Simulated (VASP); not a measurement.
# MgO: single point with r2SCAN

Crystal: MgO.

```
Mg O
1.0
     0.00000    2.13515    2.13515
     2.07110    0.00000    2.13515
     2.07110    2.13515    0.00000
Mg O
1 1
Direct
  0.00000 0.00000 0.00000
  0.50000 0.50000 0.50000
```

This cell differs from its parent crystal: strain -0.0300 x Voigt [1, 0, 0, 0, 0, 0].

```yaml
Program: VASP 6.6.1
Task: single point
Functional: r2SCAN
Potentials_or_basis: VASP PAW PBE potentials, release 64 (Mg_sv, O)
Cutoff: 920 eV
k_mesh: 10 × 10 × 10
Occupations: gaussian, width 0.05 eV
Spin: no spin polarisation
```

```
Pressure               : -1.7 GPa
Band gap on the k mesh : 5.51 eV
```

Stress tensor (GPa, compression positive):
```
 2.70  0.00  0.00
 0.00 -3.88  0.00
 0.00  0.00 -3.88
```

Levels at points of the mesh, in eV from the valence-band top:
```
           k point  band 6  band 7  band 8  band 9  band 10  band 11
(0.00, 0.00, 0.00)   -0.07    0.00    0.00    5.51    16.68    16.68
(0.50, 0.00, 0.00)   -4.57   -0.72   -0.66    8.73    13.68    17.03
(0.50, 0.50, 0.00)   -4.09   -1.42   -1.23   10.12    11.03    14.03
(0.00, 0.50, 0.50)   -3.98   -1.46   -1.46    9.79    11.00    14.44
```

Run time: 4.7 min on 1 thread of Intel(R) Xeon(R) 6975P-C (Granite Rapids), with other jobs on the host, peak memory 0.2 GiB.

Caveat: the cell differs from its parent crystal (strain -0.0300 x Voigt [1, 0, 0, 0, 0, 0]); the stress differs along the axes, from -4 to 3 GPa; the PAW data sets were made with another functional, which shifts forces and pressure a little.
